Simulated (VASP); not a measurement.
Ni, 1 atom in the cell. The structure is cubic, space group Fm-3m (No. 225). The conventional cell has a = 3.540 Å, b = 3.540 Å, c = 3.540 Å, α = 90.00°, β = 90.00°, γ = 90.00°. Ni (site symmetry m-3m) has 12 Ni at 2.50 Å within 3.3 Å. 

```yaml
Program: VASP 6.6.1
Task: single point
Functional: PBE
Potentials_or_basis: VASP PAW PBE potentials, release 64 (Ni)
Cutoff: 600 eV
k_mesh: 15 × 15 × 15
Occupations: fermi-dirac, width 0.1 eV
Spin: collinear spin, ferromagnetic start
Starting_moments: "[2.0] μB"
Dipole_correction: no
Further_INCAR_settings: ALGO = Normal; EDIFF = 1e-06; NBANDS = 15
```

Potentials or basis: VASP PAW PBE potentials, release 64 (Ni).

The run is started by

```bash
$ cat potpaw_PBE.64/Ni/POTCAR > POTCAR
$ mpirun -np 1 vasp_std > vasp.out
```

Hardware: 1 thread of Intel Xeon 8481C, on a shared host.

Task: Estimate the wall time of this run.

Result: It took 50 s on 1 thread of Intel Xeon 8481C, with other jobs on the host, peak memory 0.16 GiB. Counts: scf iterations 12, k points 120.
